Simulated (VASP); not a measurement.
# Ta3N: single point with PBE

Ta3N:

```
Ta N
1.0
     3.02177    0.00000    0.00000
    -1.51089    2.61693   -0.07851
     0.00000   -0.22673    7.55759
Ta N
3 1
Direct
  0.00000 0.00000 0.50000
  0.33333 0.66667 0.17360
  0.66667 0.33333 0.82640
  0.00000 0.00000 0.00000
```

This cell differs from its parent crystal: strain -0.0600 x Voigt [0, 0, 0, 1, 0, 0].

* Program: VASP 6.6.1
* Task: single point
* Functional: PBE
* Potentials or basis: VASP PAW PBE potentials, release 64 (Ta_pv, N)
* Cutoff: 520 eV
* k mesh: 18 × 18 × 6
* Occupations: gaussian, width 0.15 eV
* Spin: no spin polarisation
* Dipole correction: no
* Further INCAR settings: ALGO = Normal; EDIFF = 1e-06; NBANDS = 27

```json
{"Pressure": "1.0 GPa", "Largest force": "0.474 eV/Å", "Band gap on the k mesh": "zero (bands 19 and 20 overlap by 0.93 eV)"}
```

Forces in eV/Å, atoms in the order of the input:
```
Ta   0.000  0.000  0.000
Ta   0.000  0.454  0.136
Ta   0.000 -0.454 -0.136
N    0.000  0.000  0.000
```

Stress tensor (GPa, compression positive):
```
 1.39  0.00  0.00
 0.00  0.46 -0.23
 0.00 -0.23  1.01
```

Levels at points of the mesh, in eV from the Fermi level:
| k point | band 15 | band 16 | band 17 | band 18 | band 19 | band 20 | band 21 | band 22 | band 23 | band 24 |
| --- | --- | --- | --- | --- | --- | --- | --- | --- | --- | --- |
| (0.00, 0.00, 0.00) | -3.57 | -1.41 | -0.79 | -0.38 | -0.07 | 0.33 | 0.42 | 0.86 | 1.68 | 2.04 |
| (0.50, 0.00, 0.00) | -3.72 | -3.07 | -1.04 | -0.64 | 0.33 | 0.75 | 0.83 | 3.60 | 3.95 | 4.44 |
| (0.00, 0.50, 0.00) | -3.76 | -3.14 | -1.32 | -0.32 | -0.20 | 0.71 | 1.31 | 3.51 | 3.97 | 4.41 |
| (0.00, 0.00, 0.50) | -3.78 | -1.30 | -1.20 | -0.24 | -0.17 | 0.53 | 0.65 | 1.10 | 1.40 | 1.42 |
| (0.50, 0.00, 0.50) | -3.68 | -2.83 | -1.28 | -1.23 | 0.04 | 0.84 | 1.58 | 2.36 | 4.46 | 4.52 |
| (0.00, 0.50, 0.50) | -3.60 | -2.99 | -1.40 | -1.25 | 0.47 | 0.87 | 1.23 | 2.51 | 4.31 | 4.64 |

It took 10 min on 1 thread of AMD EPYC 7R13 Processor (Zen 3), on a shared host, peak memory 0.69 GiB.

Caveat: the cell differs from its parent crystal (strain -0.0600 x Voigt [0, 0, 0, 1, 0, 0]); spin-orbit coupling is left out, which moves the levels of the heavy elements.
